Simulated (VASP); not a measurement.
# Al2Ru (Fddd) in VASP: single point with PBEsol

Aim: the single point of Al2Ru with PBEsol.

All numbers are computed with VASP 6.6.1; they aren't measurements. Logs are shortened: lines on timing, memory, paths and dates and some standing lists are left out, and cuts for length are marked.

**1. The cell of the first run**

It takes space group Fddd (No. 70, orthorhombic). The conventional cell has a = 4.701 Å, b = 7.976 Å, c = 8.770 Å, α = 90.00°, β = 90.00°, γ = 90.00°. Within 3.4 Å of Al (site symmetry 2) lie 5 Ru at 2.57 to 2.72 Å and 9 Al at 2.59 to 3.19 Å. Within 3.4 Å of Ru (site symmetry 222) lie 10 Al at 2.57 to 2.72 Å and 4 Ru at 3.19 Å.

**2. Single point, PBEsol**

Contents of INCAR:

```
SYSTEM = Al2Ru
PREC     = Accurate       ! precision mode
ENCUT    = 520            ! plane-wave cutoff, eV
EDIFF    = 1E-7           ! SCF threshold, eV
ISMEAR   = 0              ! smearing method
SIGMA    = 0.01           ! smearing width, eV
LREAL    = .FALSE.        ! projectors in reciprocal space
LASPH    = .TRUE.         ! aspherical terms in the spheres
NELM     = 60             ! most SCF steps
ALGO     = Normal         ! electronic algorithm
ISIF     = 2              ! what is computed and relaxed
LWAVE    = .FALSE.        ! write WAVECAR
LCHARG   = .FALSE.        ! write CHGCAR
GGA      = PS             ! functional
NBANDS   = 29             ! bands
```

Contents of KPOINTS:

```
Automatic mesh
0
G
  12 12 12
  0 0 0
```

Contents of POSCAR:

```
Al2Ru
1.0
    0.0000000000      3.9878161334      4.3849694321
    2.3506280291      0.0000000000      4.3849694321
    2.3506280291      3.9878161334      0.0000000000
Al Ru
4 2
Direct
    0.0789307575      0.4210692425      0.0789307575
    0.4210692425      0.0789307575      0.4210692425
    0.1710692425      0.8289307575      0.1710692425
    0.8289307575      0.1710692425      0.8289307575
    0.7500000000      0.7500000000      0.7500000000
    0.5000000000      0.5000000000      0.5000000000
```

Potentials or basis: VASP PAW PBE potentials, release 64 (Al, Ru_pv).

Started as:

```sh
cat potpaw_PBE.64/Al/POTCAR potpaw_PBE.64/Ru_pv/POTCAR > POTCAR
mpirun -np 1 vasp_std > vasp.out
```

OUTCAR:

```text
SYSTEM = Al2Ru
   PREC = Accurate
   ENCUT = 520
   EDIFF = 1E-7
   ISMEAR = 0
   LREAL = .FALSE.
   LASPH = .TRUE.
   NELM = 60
   ISIF = 2
   GGA = PS

 ion  position               nearest neighbor table
   1  0.079  0.421  0.079-   6 2.57   6 2.57   3 2.59   3 2.59   5 2.62   2 2.67   2 2.67   5 2.72
                             5 2.72   2 2.73   4 3.19   4 3.19   4 3.19   4 3.19
   2  0.421  0.079  0.421-   6 2.57   6 2.57   4 2.59   4 2.59   5 2.62   1 2.67   1 2.67   5 2.72
                             5 2.72   1 2.73   3 3.19   3 3.19   3 3.19   3 3.19
   3  0.171  0.829  0.171-   5 2.57   5 2.57   1 2.59   1 2.59   6 2.62   4 2.67   4 2.67   6 2.72
                             6 2.72   4 2.73   2 3.19   2 3.19   2 3.19   2 3.19
   4  0.829  0.171  0.829-   5 2.57   5 2.57   2 2.59   2 2.59   6 2.62   3 2.67   3 2.67   6 2.72
                             6 2.72   3 2.73   1 3.19   1 3.19   1 3.19   1 3.19
   5  0.750  0.750  0.750-   4 2.57   3 2.57   4 2.57   3 2.57   1 2.62   2 2.62   2 2.72   2 2.72
                             1 2.72   1 2.72   6 3.19   6 3.19   6 3.19   6 3.19
   6  0.500  0.500  0.500-   1 2.57   2 2.57   1 2.57   2 2.57   3 2.62   4 2.62   3 2.72   3 2.72
                             4 2.72   4 2.72   5 3.19   5 3.19   5 3.19   5 3.19

  LATTYP: Found a face centered orthorhombic cell.
 ALAT       =     4.7012560582
 B/A-ratio  =     1.6964896547
 C/A-ratio  =     1.8654459054

  Lattice vectors:

 A1 = (   0.0000000000,   3.9878161334,   4.3849694321)
 A2 = (   2.3506280291,   0.0000000000,   4.3849694321)
 A3 = (   2.3506280291,   3.9878161334,   0.0000000000)

Analysis of symmetry for initial positions (statically):
=====================================================================
 Subroutine PRICEL returns:
 Original cell was already a primitive cell.

 Routine SETGRP: Setting up the symmetry group for a
 face centered orthorhombic supercell.

 Subroutine GETGRP returns: Found  8 space group operations
 (whereof  4 operations were pure point group operations)
 out of a pool of  8 trial point group operations.

The static configuration has the point symmetry D_2 .
 The point group associated with its full space group is D_2h.

Analysis of symmetry for dynamics (positions and initial velocities):
=====================================================================
 Subroutine PRICEL returns:
 Original cell was already a primitive cell.

 Routine SETGRP: Setting up the symmetry group for a
 face centered orthorhombic supercell.

 Subroutine GETGRP returns: Found  8 space group operations
 (whereof  4 operations were pure point group operations)
 out of a pool of  8 trial point group operations.

The dynamic configuration has the point symmetry D_2 .
 The point group associated with its full space group is D_2h.

 Subroutine INISYM returns: Found  8 space group operations
 (whereof  4 operations are pure point group operations),
 and found     1 'primitive' translations

[... 107 lines left out ...]
   NFREE  =      0    steps in history (QN), initial steepest desc. (CG)
   ISIF   =      2    stress and relaxation
   ISYM   =      2    0-nonsym 1-usesym 2-fastsym
   POTIM  = 0.5000    time-step for ionic-motion
   TEBEG  =    0.0;   TEEND  =   0.0 temperature during run
   PSTRESS=    0.0 pullay stress
   NELECT =      40.0000    total number of electrons
   NUPDOWN=      -1.0000    fix difference up-down
   EMIN   =  10.00;   EMAX   =-10.00  energy-range for DOS
   EFERMI =   0.00;   METHOD = LEGACY
   ISMEAR =     0;   SIGMA  =   0.01  broadening in eV -4-tet -1-fermi 0-gaus
   EFERMI_NEDOS =   21; number of points for ismear=-14 and -15
   IALGO  =     38    algorithm
   IMIX   =      4    mixing-type and parameters
     AMIX     =   0.40;   BMIX     =  1.00
     AMIX_MAG =   1.60;   BMIX_MAG =  1.00
  volume/ion in A,a.u.               =      13.70        92.46
  Fermi-wavevector in a.u.,A,eV,Ry     =   1.287626  2.433260 22.558186  1.657980
  Thomas-Fermi vector in A             =   2.419629
   LORBIT       =      0    0 simple, 1 ext, 2 COOP (PROOUT), +10 PAW based schemes
   GGA     = PS    functional components
   LHFCALC =     F    Hartree Fock is set to
   AEXX    =    0.0000 exact exchange contribution
   IVDW    =     0    specifies the selected vdW correction
   LEPSILON=     F    determine dielectric tensor
   LRPA    =     F    only Hartree local field effects (RPA)
 non-spin polarized calculation
 Gauss-broadening in eV      SIGMA  =   0.01
  energy-cutoff  :      520.00
  volume of cell :       82.21
 maximum number of plane-waves:      2240
 NGX is ok and might be reduce to    48

 number of electron      40.0000001 magnetization

 Free energy of the ion-electron system (eV)
  ---------------------------------------------------
  ext. energy  EPLUGINS =         0.00000000
  ---------------------------------------------------
  free energy    TOTEN  =       -40.83097223 eV

  energy without entropy =      -40.83097223  energy(sigma->0) =      -40.83097223

 E-fermi :  10.6771     XC(G=0): -12.0203

 val. band max:       10.6397472089   @ k =   0.0000   0.0000   0.0000
 cond. band min:      10.7185628537   @ k =   0.0000   0.3333   0.3333
 fundamental gap:      0.0788156448
 Fermi energy:        10.6771051658

 k-point     1 :       0.0000    0.0000    0.0000
  band No.  band energies     occupation
      1     -32.0404      2.00000
      2     -31.9543      2.00000
      3     -31.9535      2.00000
      4     -31.9010      2.00000
      5     -31.8895      2.00000
      6     -31.8859      2.00000
[... 757 lines left out ...]
     28      16.9130      0.00000
     29      17.6124      0.00000

 [... further k-points ...]
[... 5 lines left out ...]
  --------------------------------------------------------------------------------------
  -------------------------------------------------------------------------------------
  Total        0.0428992      0.0275694      0.0531590      0.0000000      0.0000000      0.0000000
  in kB        0.8360724      0.5373062      1.0360278      0.0000000      0.0000000      0.0000000
  external PRESSURE =       0.8031355 kB  Pullay stress =       0.0000000 kB

 VOLUME and BASIS-vectors are now :
 -----------------------------------------------------------------------------
  energy-cutoff  :      520.00
  volume of cell :       82.21
      direct lattice vectors                 reciprocal lattice vectors
     0.000000000  3.987816133  4.384969432    -0.212709112  0.125381909  0.114025880
     2.350628029  0.000000000  4.384969432     0.212709112 -0.125381909  0.114025880
     2.350628029  3.987816133  0.000000000     0.212709112  0.125381909 -0.114025880

 POSITION                                       TOTAL-FORCE (eV/Angst)
 -----------------------------------------------------------------------------------
      1.17531      0.62952      2.19248         0.000000     -0.000156     -0.000000
      1.17531      3.35829      2.19248         0.000000      0.000156     -0.000000
      2.35063      1.36439      4.38497         0.000000      0.000156      0.000000
      2.35063      6.61125      4.38497         0.000000     -0.000156      0.000000
      3.52594      5.98172      6.57745        -0.000000     -0.000000     -0.000000
      2.35063      3.98782      4.38497         0.000000      0.000000      0.000000
 -----------------------------------------------------------------------------------
    total drift:                               -0.000000     -0.000000     -0.000000

  FREE ENERGIE OF THE ION-ELECTRON SYSTEM (eV)
  ---------------------------------------------------
  free  energy   TOTEN  =       -40.8309722316 eV

  energy  without entropy=      -40.8309722316  energy(sigma->0) =      -40.83097223
```

OSZICAR:

```text
N       E                     dE             d eps       ncg     rms          rms(c)
DAV:   1     0.290825860753E+03    0.29083E+03   -0.21469E+04 17384   0.131E+03
DAV:   2    -0.320651193936E+02   -0.32289E+03   -0.31166E+03 17439   0.349E+02
DAV:   3    -0.425269821501E+02   -0.10462E+02   -0.10316E+02 19934   0.603E+01
DAV:   4    -0.426525085194E+02   -0.12553E+00   -0.12540E+00 19020   0.648E+00
DAV:   5    -0.426551540678E+02   -0.26455E-02   -0.26454E-02 20145   0.976E-01    0.190E+01
DAV:   6    -0.416771752572E+02    0.97798E+00   -0.14882E+01 18120   0.259E+01    0.585E+00
DAV:   7    -0.409395451968E+02    0.73763E+00   -0.38404E+00 17576   0.134E+01    0.393E+00
DAV:   8    -0.408364744405E+02    0.10307E+00   -0.20838E-01 18627   0.337E+00    0.617E-01
DAV:   9    -0.408314106354E+02    0.50638E-02   -0.93375E-03 19907   0.525E-01    0.370E-01
DAV:  10    -0.408311076991E+02    0.30294E-03   -0.27802E-03 18653   0.399E-01    0.133E-01
DAV:  11    -0.408309796736E+02    0.12803E-03   -0.78668E-04 18349   0.212E-01    0.467E-02
DAV:  12    -0.408309727446E+02    0.69290E-05   -0.29281E-05 20995   0.372E-02    0.618E-03
DAV:  13    -0.408309723910E+02    0.35355E-06   -0.91056E-07 20458   0.522E-03    0.349E-03
DAV:  14    -0.408309722278E+02    0.16325E-06   -0.17873E-07 12459   0.286E-03    0.462E-04
DAV:  15    -0.408309722316E+02   -0.38681E-08   -0.23698E-08 10005   0.749E-04
   1 F= -.40830972E+02 E0= -.40830972E+02  d E =-.306071E-11
```

Run time: 10 min. Hardware: 1 thread of Intel Xeon Platinum 8488C (Sapphire Rapids), shared host; peak memory 0.64 GiB.

Results:

| Item | Value |
| --- | --- |
| Free energy | -40.8310 eV |
| Pressure | 0.1 GPa |

Levels at points of the mesh, in eV from the Fermi level:
```tsv
k point	band 18	band 19	band 20	band 21	band 22	band 23
(0.00, 0.00, 0.00)	-1.29	-1.27	-0.04	1.64	2.25	2.32
(0.50, 0.00, 0.00)	-2.15	-1.18	-0.93	0.30	0.69	1.80
(0.50, 0.50, 0.00)	-1.63	-1.39	-1.39	2.22	2.22	2.44
(0.50, 0.00, 0.50)	-2.33	-1.48	-1.48	1.72	1.72	2.39
(0.00, 0.50, 0.50)	-2.55	-1.31	-1.31	0.31	0.31	4.62
```

Caveat: the PAW data sets were made with another functional, which shifts forces and pressure a little.
